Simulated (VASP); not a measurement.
Write the native input for VASP 6.6.1 that does the following.

```yaml
Task: single point
Functional: PBE
Potentials_or_basis: VASP PAW PBE potentials, release 64 (Cu_sv_GW)
Cutoff: 820 eV
k_mesh: 14 × 14 × 16
Occupations: gaussian, width 0.1 eV
Spin: no spin polarisation
Dipole_correction: no
Further_INCAR_settings: ALGO = Normal; EDIFF = 1e-06; NBANDS = 26
```

The structure of Cu lies in POSCAR:

```
Cu
1.0
    2.8625299900      0.0000000000      0.0000000000
    0.0000000000      2.8625299900      0.0000000000
    0.0000000000      0.0000000000      2.9265099933
Cu
2
Direct
    0.0000000000      0.0000000000      0.0000000000
    0.5000000000      0.5000000000      0.5000000000
```

This cell differs from its parent crystal: biaxial strain in the a-b plane: -3.0 %, then relaxed in part.

One way to write it, as run:

INCAR

```
PREC = Accurate
ENCUT = 820
EDIFF = 1E-6
ISMEAR = 0
SIGMA = 0.1
LREAL = F
LASPH = T
NELM = 120
ALGO = Normal
ISIF = 2
LWAVE = F
LCHARG = F
GGA = PE
NBANDS = 26
GGA_COMPAT = F
```

KPOINTS

```
Automatic mesh
0
Gamma
  14 14 16
```

Potentials or basis: VASP PAW PBE potentials, release 64 (Cu_sv_GW).

Command:

```bash
$ cat potpaw_PBE.64/Cu_sv_GW/POTCAR > POTCAR
$ mpirun -np 1 vasp_std > vasp.out
```

Results of the run:

The pressure is -1.1 GPa and the band gap on the k mesh is zero (bands 19 and 20 overlap by 7.76 eV).

Caveat: the cell differs from its parent crystal (biaxial strain in the a-b plane: -3.0 %, then relaxed in part).

Run time: 7.1 min on 1 thread of Intel(R) Xeon(R) Platinum 8259CL CPU @ 2.50GHz (Skylake/Cascade Lake) (shared host), peak memory 0.47 GiB.
